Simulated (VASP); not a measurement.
# NaHF2 (R-3m) in VASP: a series of runs, part 2 of 2

VASP 6.6.1. The steps go on from the part before.

**3. Single point, r2SCAN**

This run uses another cell than the first one, of 10.03 Å³/atom.

File POSCAR:

```
NaHF2
1.0
    1.5901674253      0.9180835910      4.5786053733
   -1.5901674253      0.9180835910      4.5786053733
    0.0000000000     -1.8361671821      4.5786053733
Na H F
1 1 2
Direct
    0.0000000000      0.0000000000      0.0000000000
    0.5000000000      0.5000000000      0.5000000000
    0.4183298890      0.4183298890      0.4183298890
    0.5816701110      0.5816701110      0.5816701110
```

File INCAR.step1:

```
SYSTEM = NaHF2
PREC = Accurate
ENCUT = 520
ISMEAR = 0
SIGMA = 0.01
LREAL = .FALSE.
LASPH = .TRUE.
NELM = 80
NBANDS = 19
GGA = PE
ALGO = Normal
EDIFF = 1E-4
LWAVE = .TRUE.
LCHARG = .FALSE.
```

File INCAR.step2:

```
SYSTEM = NaHF2
PREC = Accurate
ENCUT = 520
EDIFF = 1E-7
ISMEAR = 0
SIGMA = 0.01
LREAL = .FALSE.
LASPH = .TRUE.
NELM = 80
ALGO = Normal
ISIF = 2
LWAVE = .FALSE.
LCHARG = .TRUE.
METAGGA = R2SCAN
LMIXTAU = .TRUE.
LELF = .TRUE.
LVHAR = .TRUE.
NBANDS = 19
ISTART = 1
```

File KPOINTS:

```
Automatic mesh
0
G
  8 8 8
  0 0 0
```

Potentials or basis: VASP PAW PBE potentials, release 64 (Na_pv, H, F).

Launch:

```console
$ cat potpaw_PBE.64/Na_pv/POTCAR potpaw_PBE.64/H/POTCAR potpaw_PBE.64/F/POTCAR > POTCAR
$ cp INCAR.step1 INCAR
$ mpirun -np 1 vasp_std > vasp.out
$ cp INCAR.step2 INCAR
$ mpirun -np 1 vasp_std > vasp.out
```

OUTCAR:

```text
SYSTEM = NaHF2
   PREC = Accurate
   ENCUT = 520
   EDIFF = 1E-7
   ISMEAR = 0
   LREAL = .FALSE.
   LASPH = .TRUE.
   NELM = 80
   ISIF = 2
   METAGGA = R2SCAN
   ISTART = 1

 ion  position               nearest neighbor table
   1  0.000  0.000  0.000-   4 2.18   3 2.18   4 2.18   4 2.18   3 2.18   3 2.18
   2  0.500  0.500  0.500-   3 1.12   4 1.12
   3  0.418  0.418  0.418-   2 1.12   1 2.18   1 2.18   1 2.18
   4  0.582  0.582  0.582-   2 1.12   1 2.18   1 2.18   1 2.18

  LATTYP: Found a trigonal (rhomboedric) cell.
 ALAT       =     4.9330656883
 COS(alpha) =     0.7921826015

  Lattice vectors:

 A1 = (   1.5901674253,   0.9180835910,   4.5786053733)
 A2 = (  -1.5901674253,   0.9180835910,   4.5786053733)
 A3 = (   0.0000000000,  -1.8361671821,   4.5786053733)

Analysis of symmetry for initial positions (statically):
=====================================================================
 Subroutine PRICEL returns:
 Original cell was already a primitive cell.

[... 171 lines left out ...]

  energy without entropy =      -22.66910772  energy(sigma->0) =      -22.66910772

 E-fermi :  -3.6271     XC(G=0):  -9.5070

 val. band max:       -3.7592172204   @ k =   0.5000   0.5000   0.5000
 cond. band min:       4.6180960115   @ k =   0.0000   0.0000   0.0000
 fundamental gap:      8.3773132318
 Fermi energy:        -3.6271401723

 k-point     1 :       0.0000    0.0000    0.0000
  band No.  band energies     occupation
      1     -25.7678      2.00000
      2     -24.5749      2.00000
      3     -22.2836      2.00000
      4     -22.2836      2.00000
      5     -22.0337      2.00000
      6      -9.2382      2.00000
[... 505 lines left out ...]
      6      -8.8395      2.00000
[... 11 lines left out ...]
     18      18.7745      0.00000
     19      19.1085      0.00000

 [... further k-points ...]

------------------------ aborting loop because EDIFF is reached ----------------------------------------

  FORCE on cell =-STRESS in cart. coord.  units (eV):
  Direction    XX          YY          ZZ          XY          YZ          ZX
  --------------------------------------------------------------------------------------
  -------------------------------------------------------------------------------------
  Total        1.5812447      1.5812447      1.8406466      0.0000000     -0.0000000     -0.0000000
  in kB       63.1684349     63.1684349     73.5311646      0.0000000     -0.0000000     -0.0000000
  external PRESSURE =      66.6226781 kB  Pullay stress =       0.0000000 kB

 VOLUME and BASIS-vectors are now :
 -----------------------------------------------------------------------------
  energy-cutoff  :      520.00
  volume of cell :       40.11
      direct lattice vectors                 reciprocal lattice vectors
     1.590167425  0.918083591  4.578605373     0.314432299  0.181537573  0.072802372
    -1.590167425  0.918083591  4.578605373    -0.314432299  0.181537573  0.072802372
     0.000000000 -1.836167182  4.578605373     0.000000000 -0.363075145  0.072802372

 POSITION                                       TOTAL-FORCE (eV/Angst)
 -----------------------------------------------------------------------------------
      0.00000      0.00000      0.00000         0.000000     -0.000000      0.000000
      0.00000     -0.00000      6.86791        -0.000000      0.000000      0.000000
      0.00000     -0.00000      5.74610         0.000000      0.000000     -0.104701
      0.00000     -0.00000      7.98971         0.000000     -0.000000      0.104701
 -----------------------------------------------------------------------------------
    total drift:                                0.000000      0.000000     -0.000000

  FREE ENERGIE OF THE ION-ELECTRON SYSTEM (eV)
  ---------------------------------------------------
  free  energy   TOTEN  =       -22.6691077232 eV

  energy  without entropy=      -22.6691077232  energy(sigma->0) =      -22.66910772
```

OUTCAR.step1:

```text
SYSTEM = NaHF2
   PREC = Accurate
   ENCUT = 520
   ISMEAR = 0
   LREAL = .FALSE.
   LASPH = .TRUE.
[... 758 lines left out ...]
      0.00000     -0.00000      6.86791        -0.000000      0.000000     -0.000000
      0.00000     -0.00000      5.74610         0.000000      0.000000     -0.161377
      0.00000     -0.00000      7.98971         0.000000     -0.000000      0.161377
 -----------------------------------------------------------------------------------
    total drift:                                0.000000      0.000000     -0.000000

  FREE ENERGIE OF THE ION-ELECTRON SYSTEM (eV)
  ---------------------------------------------------
  free  energy   TOTEN  =       -17.0790640920 eV

  energy  without entropy=      -17.0790640920  energy(sigma->0) =      -17.07906409
```

Run time: 5.8 min. Hardware: 1 thread of Intel Xeon 8481C, shared host; peak memory 0.27 GiB.

Results:

```yaml
Free_energy: -22.6691 eV
Pressure: 6.7 GPa
Largest_force: 0.105 eV/Å
Band_gap_on_the_k_mesh: 8.38 eV (least direct gap 8.60 eV)
```

Forces on the atoms (eV/Å):
```
Na   0.000  0.000  0.000
H    0.000  0.000  0.000
F    0.000  0.000 -0.105
F    0.000  0.000  0.105
```

Stress tensor (GPa, compression positive):
```
6.32 0.00 0.00
0.00 6.32 0.00
0.00 0.00 7.35
```

Caveat: the cell stands under pressure; the PAW data sets were made with another functional, which shifts forces and pressure a little. A k mesh can miss the band edges.
